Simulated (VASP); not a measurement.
Input of a VASP 6.6.1 run:

Contents of POSCAR:

```
H4CO
1.0
    7.3803230000      0.0000000000      0.0000000000
    0.0000000000      7.3803230000      0.0000000000
    0.0000000000      0.0000000000      7.3803230000
C O H
6 6 24
Direct
    0.2056820548      0.6562856395      0.2529428590
    0.8016315817      0.4548852401      0.5668044610
    0.4608741379      0.8493801694      0.8858419882
   -0.0263267610      0.1326364713      0.0487241548
    0.5541762874      0.0613658779      0.3705393382
    0.0403369880      1.0190610899      0.5733353405
    0.2971956647      0.7124891417      0.4175020524
    0.9666243605      0.5372664584      0.6425193044
    0.4396149057      0.6898207572      0.7844372123
    0.1287477526      0.2024030656      0.1351702358
    0.6132116440     -0.1190598298      0.3624231622
   -0.1094396546      0.9042287174      0.6096616639
    0.0725036018      0.7087901166      0.2589182072
    0.4145753512      0.7631508811      0.3958634331
    0.2715870295      0.7095759901      0.1346147045
    0.2013191022      0.5074845640      0.2502871487
    0.7583136944      0.3358525094      0.6506896785
    1.0530839910      0.5374561520      0.5453419857
    0.7078280991      0.5652733627      0.5526993873
    0.8222268863      0.4072314992      0.4354009980
    0.5691756309      0.8324703404      0.9875448541
    0.3573962820      0.6986008607      0.6809729059
    0.4919432388      0.9643344878      0.8040975984
    0.3382778775      0.8730376706      0.9601476792
   -0.1072581783      0.0871913059      0.1716862528
    0.1961431769      0.2589317568      0.0339687030
   -0.0913239163      0.2278220072     -0.0321395148
    0.0037532233      0.0087394549     -0.0360553325
    0.4213365729      0.0675715683      0.3173980326
    0.7229222894     -0.1299672115      0.4349538631
    0.5391227457      0.1052392964      0.5123488498
    0.6399855399      0.1479610039      0.2926430185
   -0.0171130722      1.1540687311      0.5952855993
   -0.0823405696      0.7809414303      0.6374111269
    0.1597491058      0.9915419691      0.6549035862
    0.0970147242      1.0063922677      0.4322304051
```

INCAR.step1

```
PREC = Accurate ; ENCUT = 580
ISMEAR = -1 ; SIGMA = 0.02
LREAL = Auto ; LASPH = T
NELM = 120 ; NBANDS = 66
GGA = PE ; ALGO = Normal
EDIFF = 1E-5 ; LWAVE = T
LCHARG = F ; GGA_COMPAT = F
```

File INCAR.step2:

```
PREC = Accurate ; ENCUT = 580
EDIFF = 1E-6 ; ISMEAR = -1
SIGMA = 0.02 ; LREAL = Auto
LASPH = T ; NELM = 120
ALGO = Normal ; ISIF = 2
LWAVE = F ; LCHARG = F
METAGGA = R2SCAN ; LMIXTAU = T
NBANDS = 66 ; ISTART = 1
GGA_COMPAT = F
```

Contents of KPOINTS:

```
regular mesh
0
Gamma
  1 1 1
```

Potentials or basis: VASP PAW PBE potentials, release 64 (C, O, H).

The run is started by

```console
$ cat potpaw_PBE.64/C/POTCAR potpaw_PBE.64/O/POTCAR potpaw_PBE.64/H/POTCAR > POTCAR
$ cp INCAR.step1 INCAR
$ mpirun -np 1 vasp_gam > vasp.out
$ cp INCAR.step2 INCAR
$ mpirun -np 1 vasp_gam > vasp.out
```

**Question.** Predict the band gap on the k mesh.

**Answer.** 5.36 eV.

**Question.** What does it give for the largest force?

**Answer.** 3.950 eV/Å.

**Question.** Predict the pressure.

**Answer.** 1.1 GPa.

Stress tensor (GPa, compression positive):
```
 2.36 -0.71  0.04
-0.71  1.38 -0.20
 0.04 -0.20 -0.49
```

Caveat: the k points lie up to 0.85 Å⁻¹ apart; the PAW data sets were made with another functional, which shifts forces and pressure a little.

Run time: the r2SCAN single point behind this (36 atoms in its input) needed 5 min on one MPI rank of Intel Xeon 8481C. The host was shared with other jobs, which can slow a run.
